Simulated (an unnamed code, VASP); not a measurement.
One calculation of Yb, two programs

```xyz
1
Lattice="-2.1515 2.1515 2.1515 2.1515 -2.1515 2.1515 2.1515 2.1515 -2.1515" Properties=species:S:1:pos:R:3 pbc="T T T"
Yb    0.0000    0.0000    0.0000
```

Alike in both runs: task relaxation of cell and atoms; functional PBEsol; k mesh 9 × 9 × 9; occupations fermi-dirac, width 0.05 eV; collinear spin.

|  | VASP | unnamed code |
| --- | --- | --- |
| version | VASP 6.6.1 | unnamed code |
| potentials or method | VASP PAW PBE potentials, release 64 (Yb), cutoff 600 eV | all-electron LAPW, scalar-relativistic |

VASP gave:

```
net moment per atom (μB)                                                      : 0.00
relaxed volume (Å³/atom)                                                      : 31.65
relaxed length of the cell vector where the two differ most in proportion (Å) : 3.451
```

Q: What did the unnamed code give for the same quantities?

A: net moment per atom (μB): 0.00; relaxed volume (Å³/atom): 31.77; relaxed length of the cell vector where the two differ most in proportion (Å): 3.456.

VASP's potentials were made for PBE, not for PBEsol. The unnamed code ran all-electron here, and VASP with PAW potentials.

Spin-orbit coupling is off throughout. Noted on VASP's run: the volume moved by over 15 %. Noted on the unnamed code's run: the open f shell may have settled in a state that isn't the lowest; the volume moved by over 15 %.

How long it took:

|  | VASP | unnamed code |
| --- | --- | --- |
| wall time | not given | 22 s |
| run on | 1 core | 2 threads |
| processor | Intel Xeon Platinum 8259CL (Skylake/Cascade Lake) | Arm Neoverse V2 |
| launch command | `mpirun -np 1 vasp_std > vasp.out` | `dft run input.yaml --threads 2 --pin off --max-ram 6144MiB --backend cpu --events-out ev --progress --plain --runs-dir out` |

Each time is that of a single run on a host shared with other jobs, which can slow it. The unnamed code's time covers its whole relaxation, of 5 steps. The unnamed code was a development build. These times show the scale of the cost.
